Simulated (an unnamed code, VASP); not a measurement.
TaN in VASP and in the unnamed code

The input INCAR:

```
SYSTEM = TaN
PREC = Accurate
ENCUT = 520
EDIFF = 1E-8
ISMEAR = -1
SIGMA = 0.05
LREAL = .FALSE.
LASPH = .TRUE.
NELM = 200
ALGO = Normal
ISIF = 2
LWAVE = .FALSE.
LCHARG = .FALSE.
ISPIN = 2
MAGMOM = 2 0
LORBIT = 11
LMAXMIX = 4
GGA = PE
LEFG = .TRUE.
NBANDS = 20
GGA_COMPAT = .FALSE.
```

File KPOINTS:

```
Automatic mesh
0
G
  18 18 16
  0 0 0
```

The input POSCAR:

```
TaN
1.0
    2.9379988584      0.0000000000      0.0000000000
   -1.4689994292      2.5443816477      0.0000000000
    0.0000000000      0.0000000000      2.8830000000
Ta N
1 1
Direct
    0.3333333333      0.6666666667      0.5000000000
    0.0000000000      0.0000000000      0.0000000000
```

Input for the unnamed code:

```yaml
crystal:
  lattice:
    - [2.9379988584, 0.0, 0.0]
    - [-1.4689994292, 2.5443816477, 0.0]
    - [0.0, 0.0, 2.883]
  atoms:
    - { symbol: Ta, position: [0.3333333333, 0.6666666667, 0.5], spin: 2.0 }
    - { symbol: "N", position: [0.0, 0.0, 0.0] }
magnetization:
  spin_polarized: true
kpoints:
  mp_grid: { grid: [18, 18, 16] }
scf:
  occupations: { method: fermi_dirac, width: 0.05 }
hamiltonian:
  xc: pbe
  pseudopotentials: { kind: paw }
output:
  forces: true
  stress: true
  populations: true
  efg:
    quadrupole_moments_barn: { Ta: 3.17, "N": 0.02044 }
    contact_densities: true
  write_density: true
  write_potential: true
  elf: true
  volumetric_format: npy
```

Alike in both runs: task electric field gradients; functional PBE; k mesh 18 × 18 × 16; occupations fermi-dirac, width 0.05 eV; collinear spin.

|  | VASP | unnamed code |
| --- | --- | --- |
| version | VASP 6.6.1 | unnamed code |
| potentials or method | VASP PAW PBE potentials, release 64 (Ta_sv_GW, N) | plane-wave PAW, scalar-relativistic |
| plane-wave cutoff (eV) | 520 | 420 |
| valence electrons in the cell | 18 | 18 |

```csv
,VASP,unnamed code,unnamed code less VASP
net moment per atom (μB),0.00,0.00,0.000
size of Vzz on the site where it differs most (V/Å²),34.3,52.2,+17.92
```

The unnamed code's warnings: seeded moment not kept.

Neither program's run includes spin-orbit coupling.

Cost of the runs:

- unnamed code: 30 s of wall time on 1 thread of an Intel Xeon 6975P-C (Granite Rapids), started by `dft run input.yaml --threads 1 --pin off --max-ram 3072MiB --backend cpu --events-out ev --progress --plain --runs-dir out`.

Each time is that of a single run on a shared host, so it is rough. A run may also have computed things that aren't shown. The unnamed code was a development build.
